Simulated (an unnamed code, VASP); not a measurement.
## One calculation of MnO, two programs

```
CELL_PARAMETERS angstrom
3.37170 0.00000 0.00000
-1.68585 2.91998 0.00000
0.00000 0.00000 5.38550
ATOMIC_POSITIONS crystal
Mn 0.33333 0.66667 0.01096
Mn 0.66667 0.33333 0.51096
O 0.33333 0.66667 0.37547
O 0.66667 0.33333 0.87547
```

Alike in both runs: task single point; functional PBE; k mesh 8 × 8 × 4; occupations gaussian, width 0.05 eV; collinear spin; Hubbard terms Mn d U = 3.9 eV.

|  | VASP | unnamed code |
| --- | --- | --- |
| version | VASP 6.6.1 | unnamed code |
| potentials or method | VASP PAW PBE potentials, release 64 (Mn_pv, O) | scalar-relativistic, plane waves, PAW |
| plane-wave cutoff (eV) | 520 | 420 |
| valence electrons in the cell | 38 | 42 |

The unnamed code gave:

| Item | Value |
| --- | --- |
| gap on the k mesh at the Fermi level (eV) | 0.09 |
| least direct gap on the mesh (eV) | 0.09 |
| pressure (GPa) | 11.0 |
| traceless stress, the component that is largest in VASP (GPa) | 6.58 |
| rms of the force components (eV/Å) | 0.500 |
| net moment per atom (μB) | 2.50 |
| size of the moment on the site where the two differ most (μB) | 3.95 |

**Question.** What did VASP give for the same quantities?

**Answer.** gap on the k mesh at the Fermi level (eV): 0.13; least direct gap on the mesh (eV): 0.13; pressure (GPa): 10.8; traceless stress, the component that is largest in VASP (GPa): 6.72; rms of the force components (eV/Å): 0.517; net moment per atom (μB): 2.50; size of the moment on the site where the two differ most (μB): 4.58.

Site moments also hang on the region over which each program counts them. The programs project onto different local orbitals, so the same U acts differently, and such runs can settle in different states. Atom by atom the forces differ by 0.017 eV/Å (rms over components). VASP's potentials hold 38 valence electrons a cell and the unnamed code's 42, so a difference there can come from the potentials and not from the codes. The unnamed code's warnings: saved state not lowest, stability check not made.

Cost of the runs:

- unnamed code: 2.3 s of wall time on 4 threads of an Arm Neoverse V2, started by `dft run input.yaml --threads 4 --pin off --max-ram 8192MiB --backend cpu --events-out ev --progress --plain --runs-dir out`.

Each run was timed once on a shared host, so it is rough. A time includes anything else that the run computed. The unnamed code was a development build. These times show the scale of the cost.
